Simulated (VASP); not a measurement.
A run of VASP 6.6.1:

The input INCAR:

```
ALGO = Normal ; EDIFF = 1E-6
ENCUT = 500 ; GGA = PE
GGA_COMPAT = F ; ISIF = 2
ISMEAR = -1 ; LASPH = T
LCHARG = F ; LREAL = F
LWAVE = F ; NBANDS = 12
NELM = 120 ; PREC = Accurate
SIGMA = 0.03
```

File KPOINTS:

```
k-points
0
Gamma
  14 14 14
```

File POSCAR:

```
Au
1.0
    0.0000000000      2.0785474462      2.0785474462
    2.0785474462      0.0000000000      2.0785474462
    2.0785474462      2.0785474462      0.0000000000
Au
1
Direct
    0.0000000000      0.0000000000      0.0000000000
```

Potentials or basis: VASP PAW PBE potentials, release 64 (Au).

Command:

```console
$ cat potpaw_PBE.64/Au/POTCAR > POTCAR
$ mpirun -np 1 vasp_std > vasp.out
```

Hardware: 1 thread of Intel Xeon 8481C, with other jobs on the host.

How long does it take, and how much memory?

Wall time 14 s on 1 thread of Intel Xeon 8481C (shared host), peak memory 0.15 GiB. Counts: scf iterations 11, k points 104.
